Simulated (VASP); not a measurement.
Wanted: the native input for a VASP 6.6.1 run.

* Task: single point
* Functional: PBEsol
* Potentials or basis: VASP PAW PBE potentials, release 64 (Ge_d)
* Cutoff: 520 eV
* k mesh: 11 × 11 × 6
* Occupations: methfessel-paxton, width 0.05 eV
* Spin: no spin polarisation
* Dipole correction: no
* Further INCAR settings: ALGO = Normal; EDIFF = 1e-07; NBANDS = 21

The structure of Ge lies in POSCAR:

```
Ge
1.0
    1.4880500000     -2.5946900000      0.0000000000
    1.4880500000      2.5946900000      0.0000000000
    0.0000000000      0.0000000000      4.7276000000
Ge
2
Direct
    0.6665500000      0.3334500000      0.2500000000
    0.3334500000      0.6665500000      0.7500000000
```

This isn't the form of Ge at room conditions, which is diamond.

One way to write it, as run:

INCAR

```
SYSTEM = Ge
  PREC = Accurate
  ENCUT = 520
  EDIFF = 1E-7
  ISMEAR = 1
  SIGMA = 0.05
  LREAL = .False.
  LASPH = .True.
  NELM = 60
  ALGO = Normal
  ISIF = 2
  LWAVE = .False.
  LCHARG = .False.
  GGA = PS
  NBANDS = 21
```

KPOINTS

```
Automatic mesh
0
Gamma
  11 11 6
  0 0 0
```

Potentials or basis: VASP PAW PBE potentials, release 64 (Ge_d).

Launch:

```console
$ cat potpaw_PBE.64/Ge_d/POTCAR > POTCAR
$ mpirun -np 1 vasp_std > vasp.out
```

Results of the run:

```yaml
Pressure: 0.4 GPa
Largest_force: 0.008 eV/Å
Band_gap_on_the_k_mesh: zero (bands 14 and 15 overlap by 9.37 eV)
```

Caveat: the stress differs along the axes, from -2 to 5 GPa; the PAW data sets were made with another functional, which shifts forces and pressure a little.

Run time: 27 s on 1 thread of Intel(R) Xeon(R) 6975P-C (Granite Rapids), with other jobs on the host, peak memory 0.21 GiB.
